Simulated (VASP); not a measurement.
## EuZn3: single point with PBE+U

The system is EuZn3.

```
Eu Zn
1.0
     4.44328    0.00000    0.00000
     0.00000    4.44328    0.00000
     0.00000    0.00000    4.44328
Eu Zn
1 3
Cartesian
  0.0000 0.0000 0.0000
  0.0000 2.2216 2.2216
  2.2216 2.2216 0.0000
  2.2216 0.0000 2.2216
```

- Program: VASP 6.6.1
- Task: single point
- Functional: PBE
- Potentials or basis: VASP PAW PBE potentials, release 64 (Eu, Zn)
- Cutoff: 520 eV
- k mesh: 6 × 6 × 6
- Occupations: gaussian, width 0.05 eV
- Spin: collinear spin, ferromagnetic start
- Starting moments: [7.64, 0.07, 0.07, 0.07] μB
- Hubbard terms: Eu f U = 6.0 eV
- Dipole correction: no
- Further INCAR settings: ALGO = Normal; EDIFF = 1e-07; NBANDS = 38

```
Pressure                                              : 1.1 GPa
Net moment                                            : 7.56 μB per cell
Site moments                                          : Eu +6.77; Zn +0.03 μB
Valence electrons inside the program's atomic spheres : Eu 14.93; Zn 10.68
```

Levels at points of the mesh, in eV from the Fermi level:
Spin up:
| k point | band 28 | band 29 | band 30 | band 31 | band 32 | band 33 |
| --- | --- | --- | --- | --- | --- | --- |
| (0.00, 0.00, 0.00) | -1.33 | -1.30 | 0.56 | 0.56 | 0.56 | 3.63 |
| (0.50, 0.00, 0.00) | -1.25 | -0.06 | -0.04 | -0.04 | 0.90 | 3.49 |
| (0.50, 0.50, 0.00) | -1.25 | -1.25 | -1.24 | 0.94 | 0.94 | 3.21 |
| (0.50, 0.50, 0.50) | -1.27 | -1.27 | -0.98 | -0.43 | -0.43 | -0.43 |
Spin down:
```csv
k point,band 19,band 20,band 21,band 22,band 23,band 24,band 25,band 26,band 27,band 28
"(0.00, 0.00, 0.00)",-6.72,-6.72,-0.98,-0.98,0.65,0.65,0.65,4.57,4.57,4.57
"(0.50, 0.00, 0.00)",-6.72,-5.30,-4.97,0.37,0.37,0.64,0.66,3.65,3.65,4.33
"(0.50, 0.50, 0.00)",-6.89,-4.64,-3.07,-3.07,-1.89,1.51,1.51,3.39,3.77,4.70
"(0.50, 0.50, 0.50)",-6.77,-2.93,-2.93,-2.93,-1.82,0.06,0.06,0.06,4.91,6.02
```

Eigenvalues of the final occupation matrices:
| site | spin | trace | eigenvalues |
| --- | --- | --- | --- |
| site 1 f | 1 | 6.77 | 0.96 0.96 0.96 0.97 0.97 0.97 0.97 |
| site 1 f | 2 | 0.01 | 0.00 0.00 0.00 0.00 0.00 0.00 0.00 |

Run time: 100 s on 1 thread of Intel(R) Xeon(R) 6975P-C (Granite Rapids) (shared host), peak memory 0.31 GiB.

Caveat: spin-orbit coupling is left out, which moves the levels of the heavy elements. The state reached can hang on the start; a lower one may exist.
